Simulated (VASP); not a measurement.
# BaNbI6 (Fm-3m) in VASP: a series of runs

The runs below take BaNbI6 through single point, relaxation of cell and atoms, with PBE.

All numbers are computed with VASP 6.6.1; they aren't measurements. Logs are shortened: lines on timing, memory, paths and dates and some standing lists are left out, and cuts for length are marked.

## (1) The cell of the first run

It takes space group Fm-3m (No. 225, cubic). Conventional cell: a = 12.419 Å, b = 12.419 Å, c = 12.419 Å, α = 90.00°, β = 90.00°, γ = 90.00°. Ba (site symmetry m-3m) has 6 I at 3.41 Å within 4.5 Å. Nb (site symmetry m-3m) has 6 I at 2.80 Å within 3.7 Å. I (site symmetry 4mm) has 1 Nb at 2.80 Å and 1 Ba at 3.41 Å within 3.7 Å.

## (2) Single point, PBE

INCAR reads:

```
PREC = Accurate
ENCUT = 520
EDIFF = 1E-7
ISMEAR = 0
SIGMA = 0.1
LREAL = F
LASPH = T
NELM = 80
ALGO = Normal
ISIF = 2
LWAVE = F
LCHARG = T
GGA = PE
LELF = T
LVHAR = T
NBANDS = 42
```

KPOINTS reads:

```
Automatic mesh
0
Gamma
  2 2 2
```

POSCAR reads:

```
BaNbI6
1.0
    0.0000000000      6.2096375598      6.2096375598
    6.2096375598      0.0000000000      6.2096375598
    6.2096375598      6.2096375598      0.0000000000
Ba Nb I
1 1 6
Direct
    0.0000000000      0.0000000000      0.0000000000
    0.5000000000      0.5000000000      0.5000000000
    0.7251010567      0.2748989433      0.2748989433
    0.2748989433      0.7251010567      0.2748989433
    0.2748989433      0.2748989433      0.7251010567
    0.2748989433      0.7251010567      0.7251010567
    0.7251010567      0.2748989433      0.7251010567
    0.7251010567      0.7251010567      0.2748989433
```

Potentials or basis: VASP PAW PBE potentials, release 64 (Ba_sv, Nb_sv, I).

Started as:

```console
> cat potpaw_PBE.64/Ba_sv/POTCAR potpaw_PBE.64/Nb_sv/POTCAR potpaw_PBE.64/I/POTCAR > POTCAR
> mpirun -np 1 vasp_std > vasp.out
```

OUTCAR:

```text
PREC = Accurate
   ENCUT = 520
   EDIFF = 1E-7
   ISMEAR = 0
   LREAL = F
   LASPH = T
   NELM = 80
   ISIF = 2
   GGA = PE

 ion  position               nearest neighbor table
   1  0.000  0.000  0.000-   3 3.41   4 3.41   5 3.41   6 3.41   7 3.41   8 3.41
   2  0.500  0.500  0.500-   3 2.80   4 2.80   5 2.80   6 2.80   7 2.80   8 2.80
   3  0.725  0.275  0.275-   2 2.80   1 3.41
   4  0.275  0.725  0.275-   2 2.80   1 3.41
   5  0.275  0.275  0.725-   2 2.80   1 3.41
   6  0.275  0.725  0.725-   2 2.80   1 3.41
   7  0.725  0.275  0.725-   2 2.80   1 3.41
   8  0.725  0.725  0.275-   2 2.80   1 3.41

  LATTYP: Found a face centered cubic cell.
 ALAT       =    12.4192751196

  Lattice vectors:

 A1 = (   0.0000000000,   6.2096375598,   6.2096375598)
 A2 = (   6.2096375598,   0.0000000000,   6.2096375598)
 A3 = (   6.2096375598,   6.2096375598,   0.0000000000)

Analysis of symmetry for initial positions (statically):
=====================================================================
 Subroutine PRICEL returns:
 Original cell was already a primitive cell.

 Routine SETGRP: Setting up the symmetry group for a
 face centered cubic supercell.

 Subroutine GETGRP returns: Found 48 space group operations
 (whereof 48 operations were pure point group operations)
 out of a pool of 48 trial point group operations.

The static configuration has the point symmetry O_h .

Analysis of symmetry for dynamics (positions and initial velocities):
=====================================================================
 Subroutine PRICEL returns:
 Original cell was already a primitive cell.

 Routine SETGRP: Setting up the symmetry group for a
 face centered cubic supercell.

 Subroutine GETGRP returns: Found 48 space group operations
 (whereof 48 operations were pure point group operations)
 out of a pool of 48 trial point group operations.

The dynamic configuration has the point symmetry O_h .

 Subroutine INISYM returns: Found 48 space group operations
 (whereof 48 operations are pure point group operations),
 and found     1 'primitive' translations

----------------------------------------------------------------------------------------

                                     Primitive cell

  volume of cell :     478.8823

  direct lattice vectors                    reciprocal lattice vectors
[... 82 lines left out ...]
   NFREE  =      0    steps in history (QN), initial steepest desc. (CG)
   ISIF   =      2    stress and relaxation
   ISYM   =      2    0-nonsym 1-usesym 2-fastsym
   POTIM  = 0.5000    time-step for ionic-motion
   TEBEG  =    0.0;   TEEND  =   0.0 temperature during run
   PSTRESS=    0.0 pullay stress
   NELECT =      65.0000    total number of electrons
   NUPDOWN=      -1.0000    fix difference up-down
   EMIN   =  10.00;   EMAX   =-10.00  energy-range for DOS
   EFERMI =   0.00;   METHOD = LEGACY
   ISMEAR =     0;   SIGMA  =   0.10  broadening in eV -4-tet -1-fermi 0-gaus
   EFERMI_NEDOS =   21; number of points for ismear=-14 and -15
   IALGO  =     38    algorithm
   IMIX   =      4    mixing-type and parameters
     AMIX     =   0.40;   BMIX     =  1.00
     AMIX_MAG =   1.60;   BMIX_MAG =  1.00
  volume/ion in A,a.u.               =      59.86       403.96
  Fermi-wavevector in a.u.,A,eV,Ry     =   0.841336  1.589895  9.630843  0.707847
  Thomas-Fermi vector in A             =   1.955864
   LORBIT       =      0    0 simple, 1 ext, 2 COOP (PROOUT), +10 PAW based schemes
   GGA     = PE    functional components
   LHFCALC =     F    Hartree Fock is set to
   AEXX    =    0.0000 exact exchange contribution
   IVDW    =     0    specifies the selected vdW correction
   LEPSILON=     F    determine dielectric tensor
   LRPA    =     F    only Hartree local field effects (RPA)
 non-spin polarized calculation
 Gauss-broadening in eV      SIGMA  =   0.10
  energy-cutoff  :      520.00
  volume of cell :      478.88
 maximum number of plane-waves:     12939
 NGX is ok and might be reduce to    70

 number of electron      65.0000007 magnetization

 Free energy of the ion-electron system (eV)
  ---------------------------------------------------
  ext. energy  EPLUGINS =         0.00000000
  ---------------------------------------------------
  free energy    TOTEN  =       -27.64259486 eV

  energy without entropy =      -27.60208983  energy(sigma->0) =      -27.62234235

 E-fermi :   0.7242     XC(G=0):  -6.3175

 val. band max:        0.6974296095   @ k =   0.0000   0.0000   0.0000
 cond. band min:       0.8963361391   @ k =   0.5000   0.0000   0.0000
 fundamental gap:      0.1989065296
 Fermi energy:         0.7242435287

 k-point     1 :       0.0000    0.0000    0.0000
  band No.  band energies     occupation
      1     -55.7803      2.00000
      2     -31.7874      2.00000
      3     -31.7874      2.00000
      4     -31.7874      2.00000
      5     -27.7400      2.00000
      6     -13.0791      2.00000
[... 124 lines left out ...]
     41       4.0953      0.00000
     42       5.5809      0.00000

------------------------ aborting loop because EDIFF is reached ----------------------------------------

  FORCE on cell =-STRESS in cart. coord.  units (eV):
  Direction    XX          YY          ZZ          XY          YZ          ZX
  --------------------------------------------------------------------------------------
  -------------------------------------------------------------------------------------
  Total        0.1708511      0.1708511      0.1708511      0.0000000      0.0000000      0.0000000
  in kB        0.5716098      0.5716098      0.5716098      0.0000000      0.0000000      0.0000000
  external PRESSURE =       0.5716098 kB  Pullay stress =       0.0000000 kB

 VOLUME and BASIS-vectors are now :
 -----------------------------------------------------------------------------
  energy-cutoff  :      520.00
  volume of cell :      478.88
      direct lattice vectors                 reciprocal lattice vectors
     0.000000000  6.209637560  6.209637560    -0.080519997  0.080519997  0.080519997
     6.209637560  0.000000000  6.209637560     0.080519997 -0.080519997  0.080519997
     6.209637560  6.209637560  0.000000000     0.080519997  0.080519997 -0.080519997

 POSITION                                       TOTAL-FORCE (eV/Angst)
 -----------------------------------------------------------------------------------
      0.00000      0.00000      0.00000        -0.000000      0.000000     -0.000000
      6.20964      6.20964      6.20964        -0.000000      0.000000     -0.000000
      3.41405      6.20964      6.20964         0.044666      0.000000      0.000000
      6.20964      3.41405      6.20964        -0.000000      0.044666      0.000000
      6.20964      6.20964      3.41405        -0.000000      0.000000      0.044666
      9.00523      6.20964      6.20964        -0.044666      0.000000      0.000000
      6.20964      9.00523      6.20964        -0.000000     -0.044666      0.000000
      6.20964      6.20964      9.00523        -0.000000      0.000000     -0.044666
 -----------------------------------------------------------------------------------
    total drift:                                0.000000      0.000000      0.000000

  FREE ENERGIE OF THE ION-ELECTRON SYSTEM (eV)
  ---------------------------------------------------
  free  energy   TOTEN  =       -27.6425948631 eV

  energy  without entropy=      -27.6020898308  energy(sigma->0) =      -27.62234235
```

stdout:

```text
POSCAR found type information on POSCAR BaNbI
 POSCAR found :  3 types and       8 ions
 scaLAPACK will be used
 LDA part: xc-table for (Slater+PW92), standard interpolation
 POSCAR, INCAR and KPOINTS ok, starting setup
 FFT: planning ... GRIDC
 FFT: planning ... GRID_SOFT
 FFT: planning ... GRID
 WAVECAR not read
 entering main loop
```

It took 4.8 min on 1 thread of Oxide Virtual Turin-like, shared host; peak memory 0.67 GiB.

What came out:

| Property | Result |
| --- | --- |
| Free energy | -27.6426 eV |
| Pressure | 0.1 GPa |
| Largest force | 0.045 eV/Å |
| Band gap on the k mesh | zero (an odd number of electrons rules out a gap without spin polarisation) |

Forces in eV/Å, atoms in the order of the input:
```
Ba   0.000  0.000  0.000
Nb   0.000  0.000  0.000
I    0.045  0.000  0.000
I    0.000  0.045  0.000
I    0.000  0.000  0.045
I   -0.045  0.000  0.000
I    0.000 -0.045  0.000
I    0.000  0.000 -0.045
```

Levels at points of the mesh, in eV from the Fermi level:
```tsv
k point	band 30	band 31	band 32	band 33	band 34	band 35	band 36	band 37
(0.00, 0.00, 0.00)	-1.10	-1.10	-1.10	-0.03	-0.03	-0.03	1.51	1.51
(0.50, 0.00, 0.00)	-1.35	-1.35	-1.27	0.17	0.23	0.23	2.18	2.18
(0.50, 0.50, 0.00)	-1.64	-1.64	-1.10	-0.03	0.38	0.38	1.37	1.51
```

Caveat: the k points lie up to 0.44 Å⁻¹ apart, too coarse for converged energies and pressures of a metal; spin-orbit coupling is left out, which moves the levels of the heavy elements; an odd number of electrons without spin polarisation forces a metal; a magnetic or distorted state may lie lower.

## (3) Single point, PBE

This run uses another cell than the first one, of 68.66 Å³/atom.

INCAR reads:

```
ALGO = Normal
EDIFF = 1E-6
ENCUT = 520
GGA = PE
ISIF = 2
ISMEAR = 0
LASPH = True
LCHARG = False
LREAL = False
LWAVE = False
NBANDS = 42
NELM = 80
PREC = Accurate
SIGMA = 0.1
```

KPOINTS reads:

```
k-points
0
Gamma
  2 2 2
```

POSCAR reads:

```
BaNbI6
1.0
    0.0000000000      6.5000000000      6.5000000000
    6.5000000000      0.0000000000      6.5000000000
    6.5000000000      6.5000000000      0.0000000000
Ba Nb I
1 1 6
Direct
    0.0000000000      0.0000000000      0.0000000000
    0.5000000000      0.5000000000      0.5000000000
    0.7434734600      0.2565265400      0.2565265400
    0.2565265400      0.7434734600      0.2565265400
    0.2565265400      0.2565265400      0.7434734600
    0.2565265400      0.7434734600      0.7434734600
    0.7434734600      0.2565265400      0.7434734600
    0.7434734600      0.7434734600      0.2565265400
```

Potentials or basis: VASP PAW PBE potentials, release 64 (Ba_sv, Nb_sv, I).

Started as:

```console
> cat potpaw_PBE.64/Ba_sv/POTCAR potpaw_PBE.64/Nb_sv/POTCAR potpaw_PBE.64/I/POTCAR > POTCAR
> mpirun -np 1 vasp_std > vasp.out
```

OUTCAR:

```text
EDIFF = 1E-6
   ENCUT = 520
   GGA = PE
   ISIF = 2
   ISMEAR = 0
   LASPH = True
   LREAL = False
   NELM = 80
   PREC = Accurate

 ion  position               nearest neighbor table
   1  0.000  0.000  0.000-   3 3.33   4 3.33   5 3.33   6 3.33   7 3.33   8 3.33
   2  0.500  0.500  0.500-   3 3.17   4 3.17   5 3.17   6 3.17   7 3.17   8 3.17
   3  0.743  0.257  0.257-   2 3.17   1 3.33
   4  0.257  0.743  0.257-   2 3.17   1 3.33
[... 327 lines left out ...]
  Total       -8.2831225     -8.2831225     -8.2831225     -0.0000000      0.0000000     -0.0000000
  in kB      -24.1620959    -24.1620959    -24.1620959     -0.0000000      0.0000000     -0.0000000
  external PRESSURE =     -24.1620959 kB  Pullay stress =       0.0000000 kB

 VOLUME and BASIS-vectors are now :
 -----------------------------------------------------------------------------
  energy-cutoff  :      520.00
  volume of cell :      549.25
      direct lattice vectors                 reciprocal lattice vectors
     0.000000000  6.500000000  6.500000000    -0.076923077  0.076923077  0.076923077
     6.500000000  0.000000000  6.500000000     0.076923077 -0.076923077  0.076923077
     6.500000000  6.500000000  0.000000000     0.076923077  0.076923077 -0.076923077

 POSITION                                       TOTAL-FORCE (eV/Angst)
 -----------------------------------------------------------------------------------
      0.00000      0.00000      0.00000        -0.000000      0.000000      0.000000
      6.50000      6.50000      6.50000        -0.000000      0.000000      0.000000
      3.33485      6.50000      6.50000         1.796326      0.000000      0.000000
      6.50000      3.33485      6.50000        -0.000000      1.796326      0.000000
      6.50000      6.50000      3.33485        -0.000000      0.000000      1.796326
      9.66515      6.50000      6.50000        -1.796326      0.000000      0.000000
      6.50000      9.66515      6.50000        -0.000000     -1.796326      0.000000
      6.50000      6.50000      9.66515        -0.000000      0.000000     -1.796326
 -----------------------------------------------------------------------------------
    total drift:                                0.000000      0.000000      0.000000

  FREE ENERGIE OF THE ION-ELECTRON SYSTEM (eV)
  ---------------------------------------------------
  free  energy   TOTEN  =       -25.3601858989 eV

  energy  without entropy=      -25.3012933770  energy(sigma->0) =      -25.33073964
```

OSZICAR:

```text
N       E                     dE             d eps       ncg     rms          rms(c)
DAV:   1     0.450919898911E+03    0.45092E+03   -0.24720E+04   300   0.120E+03
DAV:   2     0.229276897951E+02   -0.42799E+03   -0.41672E+03   358   0.235E+02
DAV:   3    -0.274362829251E+02   -0.50364E+02   -0.50123E+02   344   0.917E+01
DAV:   4    -0.301056710854E+02   -0.26694E+01   -0.26375E+01   416   0.257E+01
DAV:   5    -0.302012036754E+02   -0.95533E-01   -0.94189E-01   400   0.349E+00    0.955E+00
DAV:   6    -0.278775601597E+02    0.23236E+01   -0.17863E+01   328   0.141E+01    0.144E+01
DAV:   7    -0.263842479830E+02    0.14933E+01   -0.89874E+00   400   0.175E+01    0.658E+00
DAV:   8    -0.259814239295E+02    0.40282E+00   -0.14004E+00   304   0.297E+00    0.419E+00
DAV:   9    -0.253558298886E+02    0.62559E+00   -0.55088E-01   336   0.344E+00    0.127E+00
DAV:  10    -0.253580482421E+02   -0.22184E-02   -0.28699E-01   326   0.186E+00    0.787E-01
DAV:  11    -0.253611535052E+02   -0.31053E-02   -0.15963E-02   360   0.546E-01    0.536E-01
DAV:  12    -0.253608154294E+02    0.33808E-03   -0.18983E-03   316   0.242E-01    0.336E-01
DAV:  13    -0.253602500066E+02    0.56542E-03   -0.14213E-03   372   0.183E-01    0.176E-01
DAV:  14    -0.253601951273E+02    0.54879E-04   -0.26444E-04   364   0.709E-02    0.986E-02
DAV:  15    -0.253601856978E+02    0.94294E-05   -0.81841E-05   332   0.343E-02    0.414E-02
DAV:  16    -0.253601858989E+02   -0.20101E-06   -0.50556E-06   320   0.101E-02
   1 F= -.25360186E+02 E0= -.25330740E+02  d E =-.588925E-01
```

stdout:

```text
POSCAR found type information on POSCAR BaNbI
 POSCAR found :  3 types and       8 ions
 scaLAPACK will be used
 LDA part: xc-table for (Slater+PW92), standard interpolation
 POSCAR, INCAR and KPOINTS ok, starting setup
 FFT: planning ... GRIDC
 FFT: planning ... GRID_SOFT
 FFT: planning ... GRID
 WAVECAR not read
 entering main loop
```

Wall time 4.1 min (1 thread of Oxide Virtual Turin-like, shared host); peak memory 0.69 GiB.

What came out:

| Quantity | Value |
| --- | --- |
| Free energy | -25.3602 eV |
| Pressure | -2.4 GPa |
| Largest force | 1.796 eV/Å |
| Band gap on the k mesh | zero (an odd number of electrons rules out a gap without spin polarisation) |

Forces on the atoms (eV/Å):
```
Ba   0.000  0.000  0.000
Nb   0.000  0.000  0.000
I    1.796  0.000  0.000
I    0.000  1.796  0.000
I    0.000  0.000  1.796
I   -1.796  0.000  0.000
I    0.000 -1.796  0.000
I    0.000  0.000 -1.796
```

Caveat: the k points lie up to 0.42 Å⁻¹ apart, too coarse for converged energies and pressures of a metal; spin-orbit coupling is left out, which moves the levels of the heavy elements; an odd number of electrons without spin polarisation forces a metal; a magnetic or distorted state may lie lower.

[end of part 1 of 2]

The gap in the log of VASP goes by the Fermi energy; the results here count the filled bands.